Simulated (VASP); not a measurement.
# SiO2 (P-1) in VASP: single point with LDA

Aim: the single point of SiO2 with LDA.

Program: VASP 6.6.1. These are calculated values, not measurements. Logs are shortened: lines on timing, memory, paths and dates and some standing lists are left out, and cuts for length are marked.

### 1 The cell of the first run

The typed cell holds 12 atoms: a = 6.819 Å, b = 6.819 Å, c = 6.794 Å, α = 99.58°, β = 96.83°, γ = 135.04°.

### 2 Single point, LDA

INCAR reads:

```
PREC = Accurate
ENCUT = 520
EDIFF = 1E-7
ISMEAR = 0
SIGMA = 0.02
LREAL = False
LASPH = True
NELM = 100
ALGO = Normal
ISIF = 2
LWAVE = False
LCHARG = False
NBANDS = 44
```

KPOINTS reads:

```
regular mesh
0
Gamma
  6 6 6
```

POSCAR reads:

```
SiO2
1.0
   -4.4553296906      4.4553296906      2.6073622167
    4.4553296906     -4.4553296906      2.6073622167
    4.3318266695      4.5788327118     -2.5350853857
Si O
4 8
Direct
    0.1739361189      0.1829744274      0.3537785695
    0.8275242305      0.1812767849      0.0090384915
    0.1724757695      0.8187232151     -0.0090384915
    0.8260638811      0.8170255726      0.6462214305
    0.5000000000      0.5000000000      0.5000000000
    0.0000000000      0.5000000000      0.0000000000
    0.5000000000      0.0000000000      0.0000000000
    0.0000000000      0.0000000000      0.5000000000
    0.0010648664      0.2278824435      0.2267853011
    0.8085829033     -0.0015151144      0.8101096844
    0.1914170967      0.0015151144      0.1898903156
   -0.0010648664      0.7721175565      0.7732146989
```

Potentials or basis: VASP PAW LDA potentials, release 64 (Si, O).

Started as:

```bash
$ cat potpaw_LDA.64/Si/POTCAR potpaw_LDA.64/O/POTCAR > POTCAR
$ mpirun -np 1 vasp_std > vasp.out
```

OUTCAR:

```text
PREC = Accurate
   ENCUT = 520
   EDIFF = 1E-7
   ISMEAR = 0
   LREAL = False
   LASPH = True
   NELM = 100
   ISIF = 2

 ion  position               nearest neighbor table
   1  0.174  0.183  0.354-   8 1.60   5 1.60  11 1.60   9 1.61   2 3.11
   2  0.828  0.181  0.009-   6 1.60   7 1.60  10 1.60   9 1.61   1 3.11
   3  0.172  0.819  0.991-   6 1.60   7 1.60  11 1.60  12 1.61   4 3.11
   4  0.826  0.817  0.646-   8 1.60   5 1.60  10 1.60  12 1.61   3 3.11
   5  0.500  0.500  0.500-   1 1.60   4 1.60
   6  0.000  0.500  0.000-   2 1.60   3 1.60
   7  0.500  0.000  0.000-   2 1.60   3 1.60
   8  0.000  0.000  0.500-   1 1.60   4 1.60
   9  0.001  0.228  0.227-   1 1.61   2 1.61
  10  0.809  0.998  0.810-   4 1.60   2 1.60
  11  0.191  0.002  0.190-   1 1.60   3 1.60
  12  0.999  0.772  0.773-   4 1.61   3 1.61

  LATTYP: Found a triclinic cell.
 ALAT       =     6.8491529931
 B/A-ratio  =     1.2831252937
 C/A-ratio  =     0.7613677835
 COS(alpha) =     0.0082241906
 COS(beta)  =     0.3912365588
 COS(gamma) =     0.6449902607

  Lattice vectors:

 A1 = (  -4.3318266695,  -4.5788327118,  -2.6796390477)
 A2 = (  -8.7871563601,  -0.1235030212,  -0.0722768310)
 A3 = (   0.0000000000,   0.0000000000,  -5.2147244334)

Analysis of symmetry for initial positions (statically):
=====================================================================
 Subroutine PRICEL returns:
 Original cell was already a primitive cell.

 Routine SETGRP: Setting up the symmetry group for a
 triclinic supercell.

 Subroutine GETGRP returns: Found  2 space group operations
 (whereof  2 operations were pure point group operations)
 out of a pool of  2 trial point group operations.

The static configuration has the point symmetry S_2 .

Analysis of symmetry for dynamics (positions and initial velocities):
=====================================================================
 Subroutine PRICEL returns:
 Original cell was already a primitive cell.

 Routine SETGRP: Setting up the symmetry group for a
 triclinic supercell.

 Subroutine GETGRP returns: Found  2 space group operations
 (whereof  2 operations were pure point group operations)
 out of a pool of  2 trial point group operations.

The dynamic configuration has the point symmetry S_2 .

[... 126 lines left out ...]
   POTIM  = 0.5000    time-step for ionic-motion
   TEBEG  =    0.0;   TEEND  =   0.0 temperature during run
   PSTRESS=    0.0 pullay stress
   NELECT =      64.0000    total number of electrons
   NUPDOWN=      -1.0000    fix difference up-down
   EMIN   =  10.00;   EMAX   =-10.00  energy-range for DOS
   EFERMI =   0.00;   METHOD = LEGACY
   ISMEAR =     0;   SIGMA  =   0.02  broadening in eV -4-tet -1-fermi 0-gaus
   EFERMI_NEDOS =   21; number of points for ismear=-14 and -15
   IALGO  =     38    algorithm
   IMIX   =      4    mixing-type and parameters
     AMIX     =   0.40;   BMIX     =  1.00
     AMIX_MAG =   1.60;   BMIX_MAG =  1.00
  volume/ion in A,a.u.               =      17.25       116.42
  Fermi-wavevector in a.u.,A,eV,Ry     =   1.106949  2.091831 16.671724  1.225337
  Thomas-Fermi vector in A             =   2.243457
   LORBIT       =      0    0 simple, 1 ext, 2 COOP (PROOUT), +10 PAW based schemes
   GGA     = CA    functional components
   LHFCALC =     F    Hartree Fock is set to
   AEXX    =    0.0000 exact exchange contribution
   IVDW    =     0    specifies the selected vdW correction
   LEPSILON=     F    determine dielectric tensor
   LRPA    =     F    only Hartree local field effects (RPA)
 non-spin polarized calculation
 Gauss-broadening in eV      SIGMA  =   0.02
  energy-cutoff  :      520.00
  volume of cell :      207.02
 maximum number of plane-waves:      5596
 NGX is ok and might be reduce to    54
   NGX = 25   NGY = 25   NGZ = 25

 number of electron      64.0000004 magnetization

 Free energy of the ion-electron system (eV)
  ---------------------------------------------------
  ext. energy  EPLUGINS =         0.00000000
  ---------------------------------------------------
  free energy    TOTEN  =      -103.61867873 eV

  energy without entropy =     -103.61867873  energy(sigma->0) =     -103.61867873

 E-fermi :  -1.1167     XC(G=0):  -7.8453

 val. band max:       -1.2508608401   @ k =   0.5000   0.5000   0.5000
 cond. band min:       4.0737125699   @ k =   0.0000   0.0000   0.0000
 fundamental gap:      5.3245734100
 Fermi energy:        -1.1167489452

 k-point     1 :       0.0000    0.0000    0.0000
  band No.  band energies     occupation
      1     -20.5243      2.00000
      2     -19.6229      2.00000
      3     -19.0688      2.00000
      4     -19.0637      2.00000
      5     -18.4484      2.00000
      6     -18.4036      2.00000
[... 1117 lines left out ...]
     43       9.5170      0.00000
     44       9.8656      0.00000

 [... further k-points ...]

------------------------ aborting loop because EDIFF is reached ----------------------------------------

  FORCE on cell =-STRESS in cart. coord.  units (eV):
  Direction    XX          YY          ZZ          XY          YZ          ZX
  --------------------------------------------------------------------------------------
  -------------------------------------------------------------------------------------
  Total       -0.0623857     -0.5993526     -0.2240700     -0.0157649     -0.5148410     -0.4774748
  in kB       -0.4828080     -4.6384397     -1.7340966     -0.1220056     -3.9843975     -3.6952174
  external PRESSURE =      -2.2851148 kB  Pullay stress =       0.0000000 kB

 VOLUME and BASIS-vectors are now :
 -----------------------------------------------------------------------------
  energy-cutoff  :      520.00
  volume of cell :      207.02
      direct lattice vectors                 reciprocal lattice vectors
    -4.455329691  4.455329691  2.607362217    -0.003110913  0.109114227  0.191764687
     4.455329691 -4.455329691  2.607362217     0.112225140 -0.000000000  0.191764687
     4.331826669  4.578832712 -2.535085386     0.112225140  0.112225140  0.000000000

 POSITION                                       TOTAL-FORCE (eV/Angst)
 -----------------------------------------------------------------------------------
      1.57278      1.57962      0.03374         0.019875      0.021984      0.002122
     -2.84009      2.92063      2.60740         0.020480     -0.021300     -0.000136
      7.17192      1.65820      0.07224        -0.020480      0.021300      0.000136
      2.75905      2.99921      2.64590        -0.019875     -0.021984     -0.002122
      2.16591      2.28942      1.33982        -0.000000      0.000000      0.000000
      2.22766     -2.22766      1.30368        -0.000000      0.000000      0.000000
     -2.22766      2.22766      1.30368        -0.000000      0.000000      0.000000
      2.16591      2.28942     -1.26754        -0.000000      0.000000      0.000000
      1.99294      0.02786      0.02203         0.011205      0.000012      0.000359
      4.35533      2.86328      2.65798         0.000036      0.002556     -0.000280
     -0.02350      1.71555      0.02166        -0.000036     -0.002556      0.000280
      2.33888      4.55097      2.65761        -0.011205     -0.000012     -0.000359
 -----------------------------------------------------------------------------------
    total drift:                                0.000000      0.000000     -0.000000

  FREE ENERGIE OF THE ION-ELECTRON SYSTEM (eV)
  ---------------------------------------------------
  free  energy   TOTEN  =      -103.6186787347 eV

  energy  without entropy=     -103.6186787347  energy(sigma->0) =     -103.61867873
```

OSZICAR:

```text
N       E                     dE             d eps       ncg     rms          rms(c)
DAV:   1     0.433625539487E+03    0.43363E+03   -0.31691E+04  9880   0.129E+03
DAV:   2    -0.780036573711E+02   -0.51163E+03   -0.49228E+03 12760   0.310E+02
DAV:   3    -0.117393028471E+03   -0.39389E+02   -0.39192E+02 12112   0.921E+01
DAV:   4    -0.117978066599E+03   -0.58504E+00   -0.58392E+00 12352   0.124E+01
DAV:   5    -0.117989664548E+03   -0.11598E-01   -0.11591E-01 12108   0.170E+00    0.309E+01
DAV:   6    -0.104061547283E+03    0.13928E+02   -0.54759E+01 11144   0.332E+01    0.151E+01
DAV:   7    -0.103784240897E+03    0.27731E+00   -0.15076E+00 12072   0.496E+00    0.527E+00
DAV:   8    -0.103638658539E+03    0.14558E+00   -0.86154E-02 12088   0.169E+00    0.199E+00
DAV:   9    -0.103612868344E+03    0.25790E-01   -0.39258E-02 12456   0.110E+00    0.364E-01
DAV:  10    -0.103618046774E+03   -0.51784E-02   -0.53109E-03 10748   0.330E-01    0.136E-01
DAV:  11    -0.103618562538E+03   -0.51576E-03   -0.19770E-03 11660   0.231E-01    0.397E-02
DAV:  12    -0.103618646025E+03   -0.83487E-04   -0.94979E-05 11036   0.498E-02    0.315E-02
DAV:  13    -0.103618672534E+03   -0.26510E-04   -0.10752E-05 11600   0.182E-02    0.132E-02
DAV:  14    -0.103618678475E+03   -0.59412E-05   -0.53717E-06 10960   0.105E-02    0.239E-03
DAV:  15    -0.103618678640E+03   -0.16411E-06   -0.59496E-07 11480   0.519E-03    0.118E-03
DAV:  16    -0.103618678735E+03   -0.95105E-07   -0.11535E-07  7424   0.203E-03
   1 F= -.10361868E+03 E0= -.10361868E+03  d E =-.249083E-23
```

Wall time 63 min (1 thread of Oxide Virtual Turin-like, shared host); peak memory 0.75 GiB.

Results:

```
Free energy            : -103.6187 eV
Pressure               : -0.2 GPa
Largest force          : 0.030 eV/Å
Band gap on the k mesh : 5.32 eV (least direct gap 5.33 eV)
```

Forces on the atoms (eV/Å):
```
Si   0.020  0.022  0.002
Si   0.020 -0.021  0.000
Si  -0.020  0.021  0.000
Si  -0.020 -0.022 -0.002
O    0.000  0.000  0.000
O    0.000  0.000  0.000
O    0.000  0.000  0.000
O    0.000  0.000  0.000
O    0.011  0.000  0.000
O    0.000  0.003  0.000
O    0.000 -0.003  0.000
O   -0.011  0.000  0.000
```

Stress tensor (GPa, compression positive):
```
-0.05 -0.01 -0.37
-0.01 -0.46 -0.40
-0.37 -0.40 -0.17
```

Levels at points of the mesh, in eV from the valence-band top:
```csv
k point,band 28,band 29,band 30,band 31,band 32,band 33,band 34,band 35,band 36,band 37
"(0.00, 0.00, 0.00)",-1.24,-0.90,-0.69,-0.04,-0.01,5.32,8.20,8.45,8.72,9.11
"(0.50, 0.00, 0.00)",-1.22,-1.15,-0.82,-0.55,-0.27,7.57,7.57,8.53,8.78,9.29
"(0.00, 0.50, 0.00)",-1.14,-1.13,-0.85,-0.64,-0.30,7.57,7.60,8.56,8.74,9.08
"(0.50, 0.50, 0.00)",-0.78,-0.48,-0.42,-0.39,-0.25,6.45,6.86,8.52,8.71,9.35
"(0.00, 0.00, 0.50)",-0.78,-0.48,-0.42,-0.39,-0.25,6.45,6.85,8.52,8.71,9.35
"(0.50, 0.00, 0.50)",-1.14,-1.13,-0.80,-0.67,-0.30,7.58,7.60,8.53,8.87,9.04
"(0.00, 0.50, 0.50)",-1.22,-1.16,-0.76,-0.59,-0.27,7.55,7.60,8.51,8.91,9.25
"(0.50, 0.50, 0.50)",-1.04,-1.04,-0.21,-0.02,0.00,7.45,7.54,7.56,7.96,8.40
```

A k mesh can miss the band edges.
